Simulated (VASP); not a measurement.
# Ni (Fm-3m) in VASP: single point with HSE06

Aim: the single point of Ni with HSE06.

Everything below comes from runs of VASP 6.6.1. Logs are shortened: lines on timing, memory, paths and dates and some standing lists are left out, and cuts for length are marked.

## Step 1: The cell of the first run

Symmetry: Fm-3m, No. 225, cubic system. The conventional cell has a = 3.503 Å, b = 3.503 Å, c = 3.503 Å, α = 90.00°, β = 90.00°, γ = 90.00°. Ni (site symmetry m-3m) has 12 Ni at 2.48 Å within 3.3 Å.

## Step 2: Single point, HSE06, collinear spin, ferromagnetic start

POSCAR reads:

```
Ni
1.0
    0.0000000000      1.7512621450      1.7512621450
    1.7512621450      0.0000000000      1.7512621450
    1.7512621450      1.7512621450      0.0000000000
Ni
1
Direct
    0.0000000000      0.0000000000      0.0000000000
```

INCAR.step1 reads:

```
SYSTEM = Ni
PREC     = Accurate       ! precision mode
ENCUT    = 520            ! plane-wave cutoff, eV
EDIFF    = 1E-5           ! SCF threshold, eV
ISMEAR   = 0              ! smearing method
SIGMA    = 0.05           ! smearing width, eV
LREAL    = .FALSE.        ! projectors in reciprocal space
LASPH    = .TRUE.         ! aspherical terms in the spheres
NELM     = 150            ! most SCF steps
ALGO     = Normal         ! electronic algorithm
ISIF     = 2              ! what is computed and relaxed
LWAVE    = .TRUE.         ! write WAVECAR
LCHARG   = .FALSE.        ! write CHGCAR
ISPIN    = 2              ! spin polarisation
MAGMOM   = 1.04           ! initial moments
LORBIT   = 11             ! projections on sites
LMAXMIX  = 4              ! l up to which the mixer works
GGA      = PE             ! functional
NBANDS   = 15             ! bands
KPAR     = 4
```

INCAR.step2 reads:

```
SYSTEM = Ni
PREC     = Accurate       ! precision mode
ENCUT    = 520            ! plane-wave cutoff, eV
EDIFF    = 1E-6           ! SCF threshold, eV
ISMEAR   = 0              ! smearing method
SIGMA    = 0.05           ! smearing width, eV
LREAL    = .FALSE.        ! projectors in reciprocal space
LASPH    = .TRUE.         ! aspherical terms in the spheres
NELM     = 150            ! most SCF steps
ALGO     = Normal         ! electronic algorithm
ISIF     = 2              ! what is computed and relaxed
LWAVE    = .FALSE.        ! write WAVECAR
LCHARG   = .FALSE.        ! write CHGCAR
ISPIN    = 2              ! spin polarisation
MAGMOM   = 1.04           ! initial moments
LORBIT   = 11             ! projections on sites
LMAXMIX  = 4              ! l up to which the mixer works
GGA      = PE             ! functional
LHFCALC  = .TRUE.         ! exact exchange
HFSCREEN = 0.2079         ! screening, 1/A
PRECFOCK = Normal       
ISTART   = 1            
NBANDS   = 15             ! bands
KPAR     = 4
```

KPOINTS reads:

```
regular mesh
0
G
  10 10 10
  0 0 0
```

Potentials or basis: VASP PAW PBE potentials, release 64 (Ni).

On the command line:

```console
> cat potpaw_PBE.64/Ni/POTCAR > POTCAR
> cp INCAR.step1 INCAR
> mpirun -np 4 vasp_std > vasp.out
> cp INCAR.step2 INCAR
> mpirun -np 4 vasp_std > vasp.out
```

OUTCAR:

```text
SYSTEM = Ni
   PREC = Accurate
   ENCUT = 520
   EDIFF = 1E-6
   ISMEAR = 0
   LREAL = .FALSE.
   LASPH = .TRUE.
   NELM = 150
   ISIF = 2
   ISPIN = 2
   LORBIT = 11
   GGA = PE
   LHFCALC = .TRUE.
   HFSCREEN = 0.2079
   PRECFOCK = Normal
   ISTART = 1

 ion  position               nearest neighbor table
   1  0.000  0.000  0.000-

  LATTYP: Found a face centered cubic cell.
 ALAT       =     3.5025242900

  Lattice vectors:

 A1 = (   0.0000000000,   1.7512621450,   1.7512621450)
 A2 = (   1.7512621450,   0.0000000000,   1.7512621450)
 A3 = (   1.7512621450,   1.7512621450,   0.0000000000)

Analysis of symmetry for initial positions (statically):
=====================================================================
 Subroutine PRICEL returns:
 Original cell was already a primitive cell.

 Routine SETGRP: Setting up the symmetry group for a
 face centered cubic supercell.

 Subroutine GETGRP returns: Found 48 space group operations
 (whereof 48 operations were pure point group operations)
 out of a pool of 48 trial point group operations.

The static configuration has the point symmetry O_h .

Analysis of symmetry for dynamics (positions and initial velocities):
=====================================================================
 Subroutine PRICEL returns:
 Original cell was already a primitive cell.

 Routine SETGRP: Setting up the symmetry group for a
 face centered cubic supercell.

 Subroutine GETGRP returns: Found 48 space group operations
 (whereof 48 operations were pure point group operations)
 out of a pool of 48 trial point group operations.

The dynamic configuration has the point symmetry O_h .

Analysis of structural, dynamic, and magnetic symmetry:
=====================================================================
 Subroutine PRICEL returns:
 Original cell was already a primitive cell.

 Routine SETGRP: Setting up the symmetry group for a
 face centered cubic supercell.

 Subroutine GETGRP returns: Found 48 space group operations
 (whereof 48 operations were pure point group operations)
 out of a pool of 48 trial point group operations.

The overall configuration has the point symmetry O_h .

 Subroutine INISYM returns: Found 48 space group operations
 (whereof 48 operations are pure point group operations),
 and found     1 'primitive' translations

----------------------------------------------------------------------------------------

                                     Primitive cell

  volume of cell :      10.7420

[... 130 lines left out ...]
  NGX = 14; NGY = 14; NGZ = 14

 number of electron      10.0000010 magnetization       0.7811192

 Free energy of the ion-electron system (eV)
  ---------------------------------------------------
  ext. energy  EPLUGINS =         0.00000000
  ---------------------------------------------------
  free energy    TOTEN  =        -6.34433953 eV

  energy without entropy =       -6.34327283  energy(sigma->0) =       -6.34380618

 E-fermi :   9.5815     XC(G=0): -10.8008

 val. band max:        9.5767508301   @ k =   0.4000   0.2000   0.0000
 cond. band min:       9.6378287406   @ k =   0.4000   0.4000   0.0000
 fundamental gap:      0.0610779105
 Fermi energy:         9.5814547402

 spin component 1

 k-point     1 :       0.0000    0.0000    0.0000
  band No.  band energies     occupation
      1      -0.6480      1.00000
      2       4.8379      1.00000
      3       4.8379      1.00000
      4       4.8379      1.00000
      5       6.2461      1.00000
      6       6.2461      1.00000
      7      34.6312      0.00000
      8      38.7530      0.00000
      9      38.7530      0.00000
     10      38.7530      0.00000
     11      41.7934      0.00000
     12      41.7934      0.00000
     13      41.7934      0.00000
     14      44.4943      0.00000
[... 403 lines left out ...]
      4       6.2815      1.00000
      5       6.9414      1.00000
      6       8.8437      1.00000
      7      24.6327      0.00000
      8      25.8160      0.00000
      9      27.7875      0.00000
     10      32.2026      0.00000
     11      36.9109      0.00000
     12      51.7468      0.00000
     13      52.2798      0.00000
     14      57.4436      0.00000
     15      58.5970      0.00000

 [... further k-points ...]

 spin component 2

 k-point     1 :       0.0000    0.0000    0.0000
  band No.  band energies     occupation
      1      -1.0576      1.00000
      2       7.1827      1.00000
      3       7.1827      1.00000
      4       7.3717      1.00000
      5       7.3717      1.00000
      6       7.3717      1.00000
      7      34.0091      0.00000
      8      38.5541      0.00000
      9      38.5541      0.00000
     10      38.5541      0.00000
     11      42.0666      0.00000
     12      42.0667      0.00000
     13      42.0667      0.00000
     14      44.2629      0.00000
[... 403 lines left out ...]
      4       7.7165      1.00000
      5       9.8076      0.00000
      6      10.3461      0.00000
      7      24.7478      0.00000
      8      25.8060      0.00000
      9      27.7235      0.00000
     10      32.4254      0.00000
     11      36.9787      0.00000
     12      51.5644      0.00000
     13      52.0326      0.00000
     14      57.2630      0.00000
     15      58.3960      0.00000

 [... further k-points ...]

------------------------ aborting loop because EDIFF is reached ----------------------------------------

  FORCE on cell =-STRESS in cart. coord.  units (eV):
  Direction    XX          YY          ZZ          XY          YZ          ZX
  --------------------------------------------------------------------------------------
  -------------------------------------------------------------------------------------
  Total       -0.0032894     -0.0032894     -0.0032894     -0.0000000     -0.0000000      0.0000000
  in kB       -0.4906223     -0.4906223     -0.4906223     -0.0000000     -0.0000000      0.0000000
  external PRESSURE =      -0.4906223 kB  Pullay stress =       0.0000000 kB

 VOLUME and BASIS-vectors are now :
 -----------------------------------------------------------------------------
  energy-cutoff  :      520.00
  volume of cell :       10.74
      direct lattice vectors                 reciprocal lattice vectors
     0.000000000  1.751262145  1.751262145    -0.285508370  0.285508370  0.285508370
     1.751262145  0.000000000  1.751262145     0.285508370 -0.285508370  0.285508370
     1.751262145  1.751262145  0.000000000     0.285508370  0.285508370 -0.285508370

 POSITION                                       TOTAL-FORCE (eV/Angst)
 -----------------------------------------------------------------------------------
      0.00000      0.00000      0.00000         0.000000      0.000000      0.000000
 -----------------------------------------------------------------------------------
    total drift:                               -0.000000     -0.000000     -0.000000

  FREE ENERGIE OF THE ION-ELECTRON SYSTEM (eV)
  ---------------------------------------------------
  free  energy   TOTEN  =        -6.3443395340 eV

  energy  without entropy=       -6.3432728349  energy(sigma->0) =       -6.34380618

 total charge

# of ion       s       p       d       tot
------------------------------------------
    1        0.499   0.501   8.378   9.377

 magnetization (x)

# of ion       s       p       d       tot
------------------------------------------
    1       -0.024  -0.075   0.910   0.811
```

OUTCAR.step1:

```text
SYSTEM = Ni
   PREC = Accurate
   ENCUT = 520
   EDIFF = 1E-5
   ISMEAR = 0
   LREAL = .FALSE.
   LASPH = .TRUE.
   NELM = 150
   ISIF = 2
   ISPIN = 2
   LORBIT = 11
   GGA = PE
[... 1101 lines left out ...]
    total drift:                                0.000000     -0.000000     -0.000000

  FREE ENERGIE OF THE ION-ELECTRON SYSTEM (eV)
  ---------------------------------------------------
  free  energy   TOTEN  =        -5.4719253905 eV

  energy  without entropy=       -5.4694550763  energy(sigma->0) =       -5.47069023

 total charge

# of ion       s       p       d       tot
------------------------------------------
    1        0.506   0.513   8.313   9.331

 magnetization (x)

# of ion       s       p       d       tot
------------------------------------------
    1       -0.003  -0.022   0.756   0.731
```

OSZICAR.step1:

```text
N       E                     dE             d eps       ncg     rms          rms(c)
DAV:   1     0.334903760596E+02    0.33490E+02   -0.41802E+03  2988   0.877E+02
DAV:   2    -0.501912358049E+01   -0.38509E+02   -0.35467E+02  3219   0.163E+02
DAV:   3    -0.648730844912E+01   -0.14682E+01   -0.14557E+01  3422   0.311E+01
DAV:   4    -0.649670915385E+01   -0.94007E-02   -0.93981E-02  3494   0.236E+00
DAV:   5    -0.649681820302E+01   -0.10905E-03   -0.10905E-03  3541   0.226E-01    0.101E+01
DAV:   6    -0.579860543223E+01    0.69821E+00   -0.12982E+01  4024   0.401E+01    0.579E+00
DAV:   7    -0.548930498723E+01    0.30930E+00   -0.21432E+00  3634   0.148E+01    0.206E+00
DAV:   8    -0.547529635251E+01    0.14009E-01   -0.21058E-02  3662   0.102E+00    0.101E+00
DAV:   9    -0.547234739234E+01    0.29490E-02   -0.30140E-03  4280   0.374E-01    0.258E-01
DAV:  10    -0.547195966154E+01    0.38773E-03   -0.39308E-04  4660   0.117E-01    0.619E-02
DAV:  11    -0.547192479249E+01    0.34869E-04   -0.72721E-05  3648   0.591E-02    0.342E-02
DAV:  12    -0.547192539046E+01   -0.59797E-06   -0.17763E-06  2217   0.114E-02
   1 F= -.54719254E+01 E0= -.54706902E+01  d E =-.247031E-02  mag=     0.7220
```

Run time: 29 min. Hardware: 4 MPI ranks of Intel Xeon Platinum 8488C (Sapphire Rapids), shared host; peak memory 0.23 GiB.

Results:

```
Free energy                                           : -6.3443 eV
Pressure                                              : 0.0 GPa
Net moment                                            : 0.78 μB per cell
Site moments                                          : Ni +0.81 μB
Valence electrons inside the program's atomic spheres : Ni 9.38
```

Caveat: the PAW data sets were made with another functional, which shifts forces and pressure a little.
